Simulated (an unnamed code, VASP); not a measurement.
# One calculation of ZrV3, two programs

```
CELL_PARAMETERS angstrom
3.77275 0.00000 0.00000
0.00000 3.77275 0.00000
0.00000 0.00000 3.77275
ATOMIC_POSITIONS crystal
Zr 0.00000 0.00000 0.00000
V 0.00000 0.50000 0.50000
V 0.50000 0.00000 0.50000
V 0.50000 0.50000 0.00000
```

Alike in both runs: task relaxation of cell and atoms; functional PBE; k mesh 4 × 4 × 4; occupations gaussian, width 0.1 eV; no spin polarisation.

|  | VASP | unnamed code |
| --- | --- | --- |
| version | VASP 6.6.1 | unnamed code |
| potentials or method | VASP PAW PBE potentials, release 64 (Zr_sv, V_sv) | scalar-relativistic, plane waves, PAW |
| plane-wave cutoff (eV) | 600 | 420 |
| valence electrons in the cell | 51 | 51 |

|  | VASP | unnamed code | unnamed code less VASP |
| --- | --- | --- | --- |
| gap on the k mesh at the Fermi level, each at its own relaxed structure (eV) | none | none | - |
| relaxed volume (Å³/atom) | 16.20 | 16.17 | -0.035 |
| relaxed length of the cell vector where the two differ most in proportion (Å) | 4.017 | 4.014 | -0.0029 |

A gap of «none» marks a metal or a gap that the smearing closes.

The k mesh is coarse, so the values compare programs but aren't converged. Noted on VASP's run: the volume moved by over 15 %.

Time and hardware:

|  | VASP | unnamed code |
| --- | --- | --- |
| wall time | not given | 10 s |
| run on | 1 core | 1 thread |
| processor | Intel Xeon 6975P-C (Granite Rapids) | Arm Neoverse V1 |
| launch command | `mpirun -np 1 vasp_std > vasp.out` | `dft run input.yaml --threads 1 --pin off --max-ram 2560MiB --backend cpu --events-out ev --progress --plain --runs-dir out` |

Each run was timed once on a host shared with other jobs, which can slow it. The unnamed code's time covers its whole relaxation, of 7 steps. The unnamed code was a development build. These times show the scale of the cost.
